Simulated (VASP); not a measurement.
# BiS2 (Fmmm) in VASP: single point with PBE

Aim: the single point of BiS2 with PBE.

Program: VASP 6.6.1. These are calculated values, not measurements. Logs are shortened: lines on timing, memory, paths and dates and some standing lists are left out, and cuts for length are marked.

### Step 1. The cell of the first run

The structure is orthorhombic, space group Fmmm (No. 69). Conventional cell: a = 7.323 Å, b = 7.768 Å, c = 11.004 Å, α = 90.00°, β = 90.00°, γ = 90.00°. Bi (site symmetry mm2) has 4 S at 2.74 Å and 1 Bi at 3.45 Å within 3.6 Å. Within 2.9 Å of S (site symmetry 2) lie 1 S at 2.18 Å and 2 Bi at 2.74 Å.

The cell was built from a structure type or drawn by symmetry, and may not be a known phase.

### Step 2. Single point, PBE

Contents of INCAR:

```
SYSTEM = BiS2
PREC = Accurate ; ENCUT = 520
EDIFF = 1E-7 ; ISMEAR = 0
SIGMA = 0.1 ; LREAL = .False.
LASPH = .True. ; NELM = 100
ALGO = Normal ; ISIF = 2
LWAVE = .False. ; LCHARG = .False.
GGA = PE ; NBANDS = 36
```

Contents of KPOINTS:

```
regular mesh
0
Gamma
  4 4 4
  0 0 0
```

Contents of POSCAR:

```
BiS2
1.0
    0.0000000000      3.8840471000      5.5017826000
    3.6614465700      0.0000000000      5.5017826000
    3.6614465700      3.8840471000      0.0000000000
Bi S
2 4
Direct
    0.1566809000      0.1566809000      0.8433191000
    0.8433191000      0.8433191000      0.1566809000
    0.9008994700      0.9008994700      0.5991005300
    0.5991005300      0.5991005300      0.9008994700
    0.0991005300      0.0991005300      0.4008994700
    0.4008994700      0.4008994700      0.0991005300
```

Potentials or basis: VASP PAW PBE potentials, release 64 (Bi_d, S).

Run with:

```console
$ cat potpaw_PBE.64/Bi_d/POTCAR potpaw_PBE.64/S/POTCAR > POTCAR
$ mpirun -np 1 vasp_std > vasp.out
```

OUTCAR:

```text
SYSTEM = BiS2
   PREC = Accurate
   ENCUT = 520
   EDIFF = 1E-7
   ISMEAR = 0
   LREAL = .False.
   LASPH = .True.
   NELM = 100
   ISIF = 2
   GGA = PE

 ion  position               nearest neighbor table
   1  0.157  0.157  0.843-   4 2.74   4 2.74   5 2.74   5 2.74   2 3.45
   2  0.843  0.843  0.157-   6 2.74   6 2.74   3 2.74   3 2.74   1 3.45
   3  0.901  0.901  0.599-   5 2.18   2 2.74   2 2.74
   4  0.599  0.599  0.901-   6 2.18   1 2.74   1 2.74
   5  0.099  0.099  0.401-   3 2.18   1 2.74   1 2.74
   6  0.401  0.401  0.099-   4 2.18   2 2.74   2 2.74

  LATTYP: Found a face centered orthorhombic cell.
 ALAT       =     7.3228931400
 B/A-ratio  =     1.0607957882
 C/A-ratio  =     1.5026253954

  Lattice vectors:

 A1 = (   0.0000000000,   3.8840471000,   5.5017826000)
 A2 = (   3.6614465700,   0.0000000000,   5.5017826000)
 A3 = (   3.6614465700,   3.8840471000,   0.0000000000)

Analysis of symmetry for initial positions (statically):
=====================================================================
 Subroutine PRICEL returns:
 Original cell was already a primitive cell.

 Routine SETGRP: Setting up the symmetry group for a
 face centered orthorhombic supercell.

 Subroutine GETGRP returns: Found  8 space group operations
 (whereof  8 operations were pure point group operations)
 out of a pool of  8 trial point group operations.

The static configuration has the point symmetry D_2h.

Analysis of symmetry for dynamics (positions and initial velocities):
=====================================================================
 Subroutine PRICEL returns:
 Original cell was already a primitive cell.

 Routine SETGRP: Setting up the symmetry group for a
 face centered orthorhombic supercell.

 Subroutine GETGRP returns: Found  8 space group operations
 (whereof  8 operations were pure point group operations)
 out of a pool of  8 trial point group operations.

The dynamic configuration has the point symmetry D_2h.

 Subroutine INISYM returns: Found  8 space group operations
 (whereof  8 operations are pure point group operations),
 and found     1 'primitive' translations

----------------------------------------------------------------------------------------

                                     Primitive cell

  volume of cell :     156.4842

  direct lattice vectors                    reciprocal lattice vectors
     0.000000000  3.884047100  5.501782600    -0.136558049  0.128731704  0.090879636
     3.661446570  0.000000000  5.501782600     0.136558049 -0.128731704  0.090879636
     3.661446570  3.884047100  0.000000000     0.136558049  0.128731704 -0.090879636

  length of vectors
     6.734644286  6.608767114  5.337791009     0.208516331  0.208516331  0.208516331

  position of ions in fractional coordinates (direct lattice)
     0.156680900  0.156680900  0.843319100
     0.843319100  0.843319100  0.156680900
     0.900899470  0.900899470  0.599100530
     0.599100530  0.599100530  0.900899470
     0.099100530  0.099100530  0.400899470
     0.400899470  0.400899470  0.099100530

  ion indices of the primitive-cell ions
   primitive index   ion index
                 1           1
                 2           2
                 3           3
                 4           4
                 5           5
                 6           6

----------------------------------------------------------------------------------------

 KPOINTS: regular mesh

Automatic generation of k-mesh.
 Grid dimensions read from file:
 generate k-points for:    4    4    4

 Generating k-lattice:

  Cartesian coordinates                     Fractional coordinates (reciprocal lattice)
    -0.034139512  0.032182926  0.022719909     0.250000000 -0.000000000 -0.000000000
     0.034139512 -0.032182926  0.022719909     0.000000000  0.250000000  0.000000000
     0.034139512  0.032182926 -0.022719909     0.000000000  0.000000000  0.250000000

  Length of vectors
     0.052129083  0.052129083  0.052129083

  Shift w.r.t. Gamma in fractional coordinates (k-lattice)
     0.000000000  0.000000000  0.000000000

 Subroutine IBZKPT returns following result:
 ===========================================

 Found     18 irreducible k-points:

 Following reciprocal coordinates:
            Coordinates               Weight
  0.000000  0.000000  0.000000      1.000000
  0.250000 -0.000000  0.000000      8.000000
  0.500000 -0.000000  0.000000      4.000000
  0.250000  0.250000  0.000000      2.000000
  0.500000  0.250000  0.000000      8.000000
 -0.250000  0.250000  0.000000      4.000000
[... 10 lines left out ...]
 -0.250000  0.250000  0.500000      2.000000
  0.000000  0.500000  0.500000      1.000000
   k-points           NKPTS =     18   k-points in BZ     NKDIM =     18   number of bands    NBANDS=     36
   number of dos      NEDOS =    301   number of ions     NIONS =      6
   total plane-waves  NPLWV = 100000
   dimension x,y,z NGX =    50 NGY =   50 NGZ =   40
   dimension x,y,z NGXF=   100 NGYF=  100 NGZF=   80
   ions per type =               2   4
   NGX,Y,Z   is equivalent  to a cutoff of  12.34, 12.58, 12.46 a.u.
   NGXF,Y,Z  is equivalent  to a cutoff of  24.69, 25.16, 24.92 a.u.
 SYSTEM =  BiS2
   PREC   = accura    normal or accurate (medium, high low for compatibility)
   ISTART =      0    job   : 0-new  1-cont  2-samecut
   ICHARG =      2    charge: 1-file 2-atom 10-const
   ISPIN  =      1    spin polarized calculation?
   LNONCOLLINEAR =      F non collinear calculations
   LSORBIT =      F    spin-orbit coupling
   LASPH  =      T    aspherical Exc in radial PAW
   ENCUT  =  520.0 eV  38.22 Ry    6.18 a.u.  12.52 12.29  9.92*2*pi/ulx,y,z
   NELM   =    100;   NELMIN=  2; NELMDL= -5     # of ELM steps
   EDIFF  = 0.1E-06   stopping-criterion for ELM
   LREAL  =      F    real-space projection
   EDIFFG = 0.1E-05   stopping-criterion for IOM
   NSW    =      0    number of steps for IOM
   IBRION =     -1    ionic relax: 0-MD 1-quasi-New 2-CG
   NFREE  =      0    steps in history (QN), initial steepest desc. (CG)
   ISIF   =      2    stress and relaxation
   ISYM   =      2    0-nonsym 1-usesym 2-fastsym
   POTIM  = 0.5000    time-step for ionic-motion
   TEBEG  =    0.0;   TEEND  =   0.0 temperature during run
   PSTRESS=    0.0 pullay stress
   NELECT =      54.0000    total number of electrons
   NUPDOWN=      -1.0000    fix difference up-down
   EMIN   =  10.00;   EMAX   =-10.00  energy-range for DOS
   EFERMI =   0.00;   METHOD = LEGACY
   ISMEAR =     0;   SIGMA  =   0.10  broadening in eV -4-tet -1-fermi 0-gaus
   EFERMI_NEDOS =   21; number of points for ismear=-14 and -15
   IALGO  =     38    algorithm
   IMIX   =      4    mixing-type and parameters
     AMIX     =   0.40;   BMIX     =  1.00
     AMIX_MAG =   1.60;   BMIX_MAG =  1.00
  volume/ion in A,a.u.               =      26.08       176.00
  Fermi-wavevector in a.u.,A,eV,Ry     =   1.148284  2.169942 17.940037  1.318556
  Thomas-Fermi vector in A             =   2.284959
   LORBIT       =      0    0 simple, 1 ext, 2 COOP (PROOUT), +10 PAW based schemes
   GGA     = PE    functional components
   LHFCALC =     F    Hartree Fock is set to
   AEXX    =    0.0000 exact exchange contribution
   IVDW    =     0    specifies the selected vdW correction
   LEPSILON=     F    determine dielectric tensor
   LRPA    =     F    only Hartree local field effects (RPA)
 non-spin polarized calculation
 Gauss-broadening in eV      SIGMA  =   0.10
  energy-cutoff  :      520.00
  volume of cell :      156.48
 maximum number of plane-waves:      4250
   NGX = 25   NGY = 25   NGZ = 19

 number of electron      53.9999998 magnetization

 Free energy of the ion-electron system (eV)
  ---------------------------------------------------
  ext. energy  EPLUGINS =         0.00000000
  ---------------------------------------------------
  free energy    TOTEN  =       -23.64162703 eV

  energy without entropy =      -23.62710345  energy(sigma->0) =      -23.63436524

 E-fermi :   4.9876     XC(G=0):  -9.2876

 val. band max:        4.9779917006   @ k =   0.5000   0.2500   0.0000
 cond. band min:       5.0017355342   @ k =   0.5000  -0.0000   0.0000
 fundamental gap:      0.0237438336
 Fermi energy:         4.9876315744

 k-point     1 :       0.0000    0.0000    0.0000
  band No.  band energies     occupation
      1     -18.1136      2.00000
      2     -18.1102      2.00000
      3     -18.0673      2.00000
      4     -18.0520      2.00000
      5     -17.9748      2.00000
      6     -17.9694      2.00000
[... 28 lines left out ...]
     35       9.9286      0.00000
     36       9.9455      0.00000

 k-point     2 :       0.2500   -0.0000    0.0000
  band No.  band energies     occupation
      1     -18.1113      2.00000
      2     -18.1059      2.00000
      3     -18.0656      2.00000
      4     -18.0546      2.00000
      5     -17.9776      2.00000
      6     -17.9709      2.00000
[... 28 lines left out ...]
     35      10.6316      0.00000
     36      11.0113      0.00000

 k-point     3 :       0.5000   -0.0000    0.0000
  band No.  band energies     occupation
      1     -18.1081      2.00000
      2     -18.1025      2.00000
      3     -18.0618      2.00000
      4     -18.0593      2.00000
      5     -17.9801      2.00000
      6     -17.9722      2.00000
[... 28 lines left out ...]
     35      11.5650      0.00000
     36      12.0785      0.00000

 k-point     4 :       0.2500    0.2500    0.0000
  band No.  band energies     occupation
      1     -18.1184      2.00000
      2     -18.1056      2.00000
      3     -18.0661      2.00000
      4     -18.0532      2.00000
      5     -17.9796      2.00000
      6     -17.9714      2.00000
[... 28 lines left out ...]
     35      10.4107      0.00000
     36      10.7267      0.00000

 k-point     5 :       0.5000    0.2500    0.0000
  band No.  band energies     occupation
      1     -18.1150      2.00000
      2     -18.1023      2.00000
      3     -18.0637      2.00000
      4     -18.0565      2.00000
      5     -17.9819      2.00000
      6     -17.9731      2.00000
[... 421 lines left out ...]
 k-point    16 :       0.5000    0.0000    0.5000
  band No.  band energies     occupation
      1     -18.0992      2.00000
      2     -18.0973      2.00000
      3     -18.0634      2.00000
      4     -18.0579      2.00000
      5     -17.9771      2.00000
      6     -17.9760      2.00000
[... 28 lines left out ...]
     35      11.5843      0.00000
     36      11.7599      0.00000

 k-point    17 :      -0.2500    0.2500    0.5000
  band No.  band energies     occupation
      1     -18.1004      2.00000
      2     -18.0961      2.00000
      3     -18.0626      2.00000
      4     -18.0587      2.00000
      5     -17.9819      2.00000
      6     -17.9741      2.00000
[... 28 lines left out ...]
     35      11.9832      0.00000
     36      12.1792      0.00000

 k-point    18 :       0.0000    0.5000    0.5000
  band No.  band energies     occupation
      1     -18.1011      2.00000
      2     -18.0954      2.00000
      3     -18.0608      2.00000
      4     -18.0606      2.00000
      5     -17.9854      2.00000
      6     -17.9718      2.00000
[... 28 lines left out ...]
     35      11.6071      0.00000
     36      11.6430      0.00000

------------------------ aborting loop because EDIFF is reached ----------------------------------------

  FORCE on cell =-STRESS in cart. coord.  units (eV):
  Direction    XX          YY          ZZ          XY          YZ          ZX
  --------------------------------------------------------------------------------------
  -------------------------------------------------------------------------------------
  Total        4.9961197      3.4148077     -4.5070771      0.0000000      0.0000000      0.0000000
  in kB       51.1532005     34.9628014    -46.1460950      0.0000000      0.0000000      0.0000000
  external PRESSURE =      13.3233023 kB  Pullay stress =       0.0000000 kB

 VOLUME and BASIS-vectors are now :
 -----------------------------------------------------------------------------
  energy-cutoff  :      520.00
  volume of cell :      156.48
      direct lattice vectors                 reciprocal lattice vectors
     0.000000000  3.884047100  5.501782600    -0.136558049  0.128731704  0.090879636
     3.661446570  0.000000000  5.501782600     0.136558049 -0.128731704  0.090879636
     3.661446570  3.884047100  0.000000000     0.136558049  0.128731704 -0.090879636

 POSITION                                       TOTAL-FORCE (eV/Angst)
 -----------------------------------------------------------------------------------
      3.66145      3.88405      1.72405         0.000000      0.000000     -0.030238
      3.66145      3.88405      9.27952         0.000000      0.000000      0.030238
      5.49217      5.82607      9.91311        -0.000000     -0.000000      0.861807
      5.49217      5.82607      6.59224        -0.000000     -0.000000     -0.861807
      1.83072      1.94202      1.09046         0.000000      0.000000     -0.861807
      1.83072      1.94202      4.41132         0.000000      0.000000      0.861807
 -----------------------------------------------------------------------------------
    total drift:                               -0.000000     -0.000000     -0.000000

  FREE ENERGIE OF THE ION-ELECTRON SYSTEM (eV)
  ---------------------------------------------------
  free  energy   TOTEN  =       -23.6416270338 eV

  energy  without entropy=      -23.6271034476  energy(sigma->0) =      -23.63436524
```

Run time: 2.1 min. Hardware: 1 thread of Intel Xeon Platinum 8488C (Sapphire Rapids), shared host; peak memory 0.34 GiB.

What came out:

```
Free energy            : -23.6416 eV
Pressure               : 1.3 GPa
Largest force          : 0.862 eV/Å
Band gap on the k mesh : zero (bands 27 and 28 overlap by 1.02 eV)
```

Forces in eV/Å, atoms in the order of the input:
```
Bi   0.000  0.000 -0.030
Bi   0.000  0.000  0.030
S    0.000  0.000  0.862
S    0.000  0.000 -0.862
S    0.000  0.000 -0.862
S    0.000  0.000  0.862
```

Stress tensor (GPa, compression positive):
```
 5.12  0.00  0.00
 0.00  3.50  0.00
 0.00  0.00 -4.61
```

Caveat: spin-orbit coupling is left out, which moves the levels of the heavy elements.
